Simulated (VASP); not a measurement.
Here is a VASP 6.6.1 calculation.

INCAR

```
PREC = Accurate
ENCUT = 500
EDIFF = 1E-6
ISMEAR = -1
SIGMA = 0.15
LREAL = False
LASPH = True
NELM = 120
ALGO = Normal
ISIF = 2
LWAVE = False
LCHARG = False
GGA = PE
NBANDS = 50
GGA_COMPAT = False
```

Contents of KPOINTS:

```
regular mesh
0
Gamma
  12 12 4
```

Contents of POSCAR:

```
TaW5
1.0
    3.1991982944      0.0000000000      0.0000000000
    0.0000000000      3.1991982944      0.0000000000
    0.0000000000      0.0000000000      9.6322972306
Ta W
1 5
Direct
    0.5000000000      0.5000000000      0.5000000000
    0.0000000000      0.0000000000      0.0000000000
    0.5000000000      0.5000000000      0.1653039312
    0.0000000000      0.0000000000      0.3284744899
    0.0000000000      0.0000000000      0.6715255101
    0.5000000000      0.5000000000      0.8346960688
```

Potentials or basis: VASP PAW PBE potentials, release 64 (Ta_pv, W_sv).

The run is started by

```sh
$ cat potpaw_PBE.64/Ta_pv/POTCAR potpaw_PBE.64/W_sv/POTCAR > POTCAR
$ mpirun -np 1 vasp_std > vasp.out
```

(1) What does it give for the largest force?

(2) What does it give for the pressure?

Answers

(1) 0.013 eV/Å.

(2) 0.4 GPa.

Timing: the PBE single point behind this (6 atoms in its input) took 10 min (wall time) on one MPI rank of virtual AMD Turin. The host was shared with other jobs, which can slow a run.
